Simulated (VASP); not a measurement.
# Al2Au (Fm-3m) in VASP: relaxation of cell and atoms with PBEsol

Aim: the relaxation of cell and atoms of Al2Au with PBEsol.

Everything below comes from runs of VASP 6.6.1. Logs are shortened: lines on timing, memory, paths and dates and some standing lists are left out, and cuts for length are marked.

### 1 The cell of the first run

The structure is cubic, space group Fm-3m (No. 225). The conventional cell has a = 6.000 Å, b = 6.000 Å, c = 6.000 Å, α = 90.00°, β = 90.00°, γ = 90.00°. Al (site symmetry -43m) has 4 Au at 2.60 Å and 6 Al at 3.00 Å within 3.4 Å. Au (site symmetry m-3m) has 8 Al at 2.60 Å within 3.4 Å.

### 2 Relaxation of cell and atoms, PBEsol

Input file INCAR:

```
SYSTEM = Al2Au
  ALGO = Normal
  EDIFF = 1E-7
  EDIFFG = -0.002
  ENCUT = 500
  GGA = PS
  GGA_COMPAT = .FALSE.
  IBRION = 2
  ISIF = 3
  ISMEAR = 0
  LASPH = .TRUE.
  LCHARG = .FALSE.
  LREAL = .FALSE.
  LWAVE = .FALSE.
  NELM = 120
  NELMIN = 4
  NSW = 100
  PREC = Accurate
  SIGMA = 0.1
```

Input file KPOINTS:

```
k-points
0
G
  12 12 12
  0 0 0
```

Input file POSCAR:

```
Al2Au
1.0
    0.0000000000      3.0000000000      3.0000000000
    3.0000000000      0.0000000000      3.0000000000
    3.0000000000      3.0000000000      0.0000000000
Al Au
2 1
Direct
    0.2500000000      0.2500000000      0.2500000000
    0.7500000000      0.7500000000      0.7500000000
    0.0000000000      0.0000000000      0.0000000000
```

Potentials or basis: VASP PAW PBE potentials, release 64 (Al, Au).

On the command line:

```bash
cat potpaw_PBE.64/Al/POTCAR potpaw_PBE.64/Au/POTCAR > POTCAR
mpirun -np 1 vasp_std > vasp.out
```

OUTCAR:

```text
SYSTEM = Al2Au
   EDIFF = 1E-7
   EDIFFG = -0.002
   ENCUT = 500
   GGA = PS
   IBRION = 2
   ISIF = 3
   ISMEAR = 0
   LASPH = .TRUE.
   LREAL = .FALSE.
   NELM = 120
   NELMIN = 4
   NSW = 100
   PREC = Accurate

 ion  position               nearest neighbor table
   1  0.250  0.250  0.250-   3 2.60   3 2.60   3 2.60   3 2.60   2 3.00   2 3.00   2 3.00   2 3.00
                             2 3.00   2 3.00
   2  0.750  0.750  0.750-   3 2.60   3 2.60   3 2.60   3 2.60   1 3.00   1 3.00   1 3.00   1 3.00
                             1 3.00   1 3.00
   3  0.000  0.000  0.000-   2 2.60   2 2.60   2 2.60   1 2.60   2 2.60   1 2.60   1 2.60   1 2.60

  LATTYP: Found a face centered cubic cell.
 ALAT       =     6.0000000000

  Lattice vectors:

 A1 = (   0.0000000000,   3.0000000000,   3.0000000000)
 A2 = (   3.0000000000,   0.0000000000,   3.0000000000)
 A3 = (   3.0000000000,   3.0000000000,   0.0000000000)

Analysis of symmetry for initial positions (statically):
=====================================================================
 Subroutine PRICEL returns:
 Original cell was already a primitive cell.

 Routine SETGRP: Setting up the symmetry group for a
 face centered cubic supercell.

 Subroutine GETGRP returns: Found 48 space group operations
 (whereof 48 operations were pure point group operations)
 out of a pool of 48 trial point group operations.

The static configuration has the point symmetry O_h .

Analysis of symmetry for dynamics (positions and initial velocities):
=====================================================================
 Subroutine PRICEL returns:
 Original cell was already a primitive cell.

 Routine SETGRP: Setting up the symmetry group for a
 face centered cubic supercell.

 Subroutine GETGRP returns: Found 48 space group operations
 (whereof 48 operations were pure point group operations)
 out of a pool of 48 trial point group operations.

The dynamic configuration has the point symmetry O_h .

 Subroutine INISYM returns: Found 48 space group operations
 (whereof 48 operations are pure point group operations),
 and found     1 'primitive' translations

----------------------------------------------------------------------------------------

                                     Primitive cell

  volume of cell :      54.0000

  direct lattice vectors                    reciprocal lattice vectors
     0.000000000  3.000000000  3.000000000    -0.166666667  0.166666667  0.166666667
     3.000000000  0.000000000  3.000000000     0.166666667 -0.166666667  0.166666667
     3.000000000  3.000000000  0.000000000     0.166666667  0.166666667 -0.166666667

  length of vectors
     4.242640687  4.242640687  4.242640687     0.288675135  0.288675135  0.288675135

  position of ions in fractional coordinates (direct lattice)
     0.250000000  0.250000000  0.250000000
     0.750000000  0.750000000  0.750000000
     0.000000000  0.000000000  0.000000000

  ion indices of the primitive-cell ions
   primitive index   ion index
                 1           1
                 2           2
                 3           3

----------------------------------------------------------------------------------------

 KPOINTS: k-points

Automatic generation of k-mesh.
 Grid dimensions read from file:
 generate k-points for:   12   12   12

 Generating k-lattice:

  Cartesian coordinates                     Fractional coordinates (reciprocal lattice)
    -0.013888889  0.013888889  0.013888889     0.083333333  0.000000000  0.000000000
     0.013888889 -0.013888889  0.013888889     0.000000000  0.083333333  0.000000000
     0.013888889  0.013888889 -0.013888889     0.000000000  0.000000000  0.083333333

  Length of vectors
     0.024056261  0.024056261  0.024056261

  Shift w.r.t. Gamma in fractional coordinates (k-lattice)
     0.000000000  0.000000000  0.000000000

 Subroutine IBZKPT returns following result:
 ===========================================

 Found     72 irreducible k-points:

 Following reciprocal coordinates:
            Coordinates               Weight
  0.000000  0.000000  0.000000      1.000000
  0.083333  0.000000  0.000000      8.000000
  0.166667  0.000000  0.000000      8.000000
  0.250000  0.000000  0.000000      8.000000
  0.333333  0.000000  0.000000      8.000000
  0.416667  0.000000  0.000000      8.000000
[... 16 lines left out ...]
  0.500000  0.166667  0.000000     24.000000
 -0.416667  0.166667  0.000000     24.000000
 [... further k-points ...]
   k-points           NKPTS =     72   k-points in BZ     NKDIM =     72   number of bands    NBANDS=     12
   number of dos      NEDOS =    301   number of ions     NIONS =      3
   total plane-waves  NPLWV =  32768
   dimension x,y,z NGX =    32 NGY =   32 NGZ =   32
   dimension x,y,z NGXF=    64 NGYF=   64 NGZF=   64
   ions per type =               2   1
   NGX,Y,Z   is equivalent  to a cutoff of  12.54, 12.54, 12.54 a.u.
   NGXF,Y,Z  is equivalent  to a cutoff of  25.08, 25.08, 25.08 a.u.
 SYSTEM =  Al2Au
   PREC   = accura    normal or accurate (medium, high low for compatibility)
   ISTART =      0    job   : 0-new  1-cont  2-samecut
   ICHARG =      2    charge: 1-file 2-atom 10-const
   ISPIN  =      1    spin polarized calculation?
   LNONCOLLINEAR =      F non collinear calculations
   LSORBIT =      F    spin-orbit coupling
   LASPH  =      T    aspherical Exc in radial PAW
   ENCUT  =  500.0 eV  36.75 Ry    6.06 a.u.   7.74  7.74  7.74*2*pi/ulx,y,z
   NELM   =    120;   NELMIN=  4; NELMDL= -5     # of ELM steps
   EDIFF  = 0.1E-06   stopping-criterion for ELM
   LREAL  =      F    real-space projection
   EDIFFG = -.2E-02   stopping-criterion for IOM
   NSW    =    100    number of steps for IOM
   IBRION =      2    ionic relax: 0-MD 1-quasi-New 2-CG
   NFREE  =      1    steps in history (QN), initial steepest desc. (CG)
   ISIF   =      3    stress and relaxation
   ISYM   =      2    0-nonsym 1-usesym 2-fastsym
   POTIM  = 0.5000    time-step for ionic-motion
   TEBEG  =    0.0;   TEEND  =   0.0 temperature during run
   PSTRESS=    0.0 pullay stress
   NELECT =      17.0000    total number of electrons
   NUPDOWN=      -1.0000    fix difference up-down
   EMIN   =  10.00;   EMAX   =-10.00  energy-range for DOS
   EFERMI =   0.00;   METHOD = LEGACY
   ISMEAR =     0;   SIGMA  =   0.10  broadening in eV -4-tet -1-fermi 0-gaus
   EFERMI_NEDOS =   21; number of points for ismear=-14 and -15
   IALGO  =     38    algorithm
   IMIX   =      4    mixing-type and parameters
     AMIX     =   0.40;   BMIX     =  1.00
     AMIX_MAG =   1.60;   BMIX_MAG =  1.00
  volume/ion in A,a.u.               =      18.00       121.47
  Fermi-wavevector in a.u.,A,eV,Ry     =   1.113679  2.104547 16.875035  1.240280
  Thomas-Fermi vector in A             =   2.250266
   LORBIT       =      0    0 simple, 1 ext, 2 COOP (PROOUT), +10 PAW based schemes
   GGA     = PS    functional components
   LHFCALC =     F    Hartree Fock is set to
   AEXX    =    0.0000 exact exchange contribution
   IVDW    =     0    specifies the selected vdW correction
   LEPSILON=     F    determine dielectric tensor
   LRPA    =     F    only Hartree local field effects (RPA)
 conjugate gradient relaxation of ions
 non-spin polarized calculation
 Gauss-broadening in eV      SIGMA  =   0.10
  energy-cutoff  :      500.00
  volume of cell :       54.00
 maximum number of plane-waves:      1391
   NGX = 15   NGY = 15   NGZ = 15

 number of electron      17.0000001 magnetization

 Free energy of the ion-electron system (eV)
  ---------------------------------------------------
  ext. energy  EPLUGINS =         0.00000000
  ---------------------------------------------------
  free energy    TOTEN  =       -13.47810872 eV

  energy without entropy =      -13.47335529  energy(sigma->0) =      -13.47573201

 E-fermi :   7.6957     XC(G=0): -10.6394

 val. band max:        7.6787121795   @ k =   0.2500   0.1667   0.0833
 cond. band min:       7.7184756096   @ k =  -0.2500   0.0833   0.0000
 fundamental gap:      0.0397634301
 Fermi energy:         7.6956953384

 k-point     1 :       0.0000    0.0000    0.0000
  band No.  band energies     occupation
      1      -2.8742      2.00000
      2       1.0841      2.00000
      3       1.0841      2.00000
      4       1.0841      2.00000
      5       2.0453      2.00000
      6       2.0453      2.00000
      7       9.9637      0.00000
      8      10.6141      0.00000
      9      10.6141      0.00000
     10      10.6141      0.00000
     11      11.6186      0.00000
     12      11.6186      0.00000

 k-point     2 :       0.0833    0.0000    0.0000
  band No.  band energies     occupation
      1      -2.7829      2.00000
      2       1.0538      2.00000
      3       1.1074      2.00000
      4       1.1074      2.00000
      5       2.0401      2.00000
      6       2.0401      2.00000
      7       9.1273      0.00000
      8      10.1360      0.00000
      9      10.2374      0.00000
     10      10.2374      0.00000
     11      12.0308      0.00000
     12      12.0308      0.00000

 k-point     3 :       0.1667    0.0000    0.0000
  band No.  band energies     occupation
      1      -2.5139      2.00000
      2       0.9775      2.00000
      3       1.1680      2.00000
      4       1.1680      2.00000
      5       2.0325      2.00000
      6       2.0325      2.00000
      7       7.3511      2.00000
      8       9.6280      0.00000
      9       9.6280      0.00000
     10      10.2848      0.00000
     11      12.3701      0.00000
     12      12.3701      0.00000
[... 286 lines left out ...]
 k-point    23 :       0.5000    0.1667    0.0000
  band No.  band energies     occupation
      1      -0.5967      2.00000
      2       0.8380      2.00000
      3       1.3991      2.00000
      4       1.4599      2.00000
      5       2.1827      2.00000
      6       2.1856      2.00000
      7       2.7137      2.00000
      8       6.4884      2.00000
      9       7.2732      2.00000
     10       9.9885      0.00000
     11      12.4511      0.00000
     12      12.7741      0.00000

 k-point    24 :      -0.4167    0.1667    0.0000
  band No.  band energies     occupation
      1      -0.5299      2.00000
      2       0.9024      2.00000
      3       1.4436      2.00000
      4       1.4637      2.00000
      5       2.0910      2.00000
      6       2.1065      2.00000
      7       2.6772      2.00000
      8       6.1747      2.00000
      9       7.5569      1.95026
     10      10.1299      0.00000
     11      12.2088      0.00000
     12      12.4900      0.00000

 [... further k-points ...]
[... 5 lines left out ...]
  --------------------------------------------------------------------------------------
  -------------------------------------------------------------------------------------
  Total        0.0024802      0.0024802      0.0024802      0.0000000      0.0000000     -0.0000000
  in kB        0.0735881      0.0735881      0.0735881      0.0000000      0.0000000     -0.0000000
  external PRESSURE =       0.0735881 kB  Pullay stress =       0.0000000 kB

 VOLUME and BASIS-vectors are now :
 -----------------------------------------------------------------------------
  energy-cutoff  :      500.00
  volume of cell :       54.00
      direct lattice vectors                 reciprocal lattice vectors
     0.000000000  3.000000000  3.000000000    -0.166666667  0.166666667  0.166666667
     3.000000000  0.000000000  3.000000000     0.166666667 -0.166666667  0.166666667
     3.000000000  3.000000000  0.000000000     0.166666667  0.166666667 -0.166666667

 POSITION                                       TOTAL-FORCE (eV/Angst)
 -----------------------------------------------------------------------------------
      1.50000      1.50000      1.50000        -0.000000     -0.000000      0.000000
      4.50000      4.50000      4.50000         0.000000      0.000000     -0.000000
      0.00000      0.00000      0.00000        -0.000000     -0.000000     -0.000000
 -----------------------------------------------------------------------------------
    total drift:                                0.000000     -0.000000      0.000000

  FREE ENERGIE OF THE ION-ELECTRON SYSTEM (eV)
  ---------------------------------------------------
  free  energy   TOTEN  =       -13.4781087196 eV

  energy  without entropy=      -13.4733552926  energy(sigma->0) =      -13.47573201

 reached required accuracy - stopping structural energy minimisation
```

Wall time 34 s (1 thread of AMD EPYC (Zen 3), shared host); peak memory 0.18 GiB.

Results:

```
Free energy             : -13.4781 eV
Pressure after relaxing : 0.0 GPa
Band gap on the k mesh  : zero (an odd number of electrons rules out a gap without spin polarisation)
```

Final structure:
```
CELL_PARAMETERS angstrom
0.00000 3.00000 3.00000
3.00000 0.00000 3.00000
3.00000 3.00000 0.00000
ATOMIC_POSITIONS crystal
Al 0.25000 0.25000 0.25000
Al 0.75000 0.75000 0.75000
Au 0.00000 0.00000 0.00000
```

Levels at points of the mesh, in eV from the Fermi level:
```csv
k point,band 6,band 7,band 8,band 9,band 10,band 11,band 12
"(0.00, 0.00, 0.00)",-5.65,2.27,2.92,2.92,2.92,3.92,3.92
"(0.50, 0.00, 0.00)",-5.53,-5.48,0.35,0.35,3.25,3.59,3.81
"(0.50, 0.50, 0.00)",-5.34,-5.05,-2.12,-2.12,1.28,2.03,7.65
```

Caveat: the relaxation stopped at its first step, so nothing moved; the PAW data sets were made with another functional, which shifts forces and pressure a little; spin-orbit coupling is left out, which moves the levels of the heavy elements.

The gap in the log of VASP goes by the Fermi energy; the results here count the filled bands.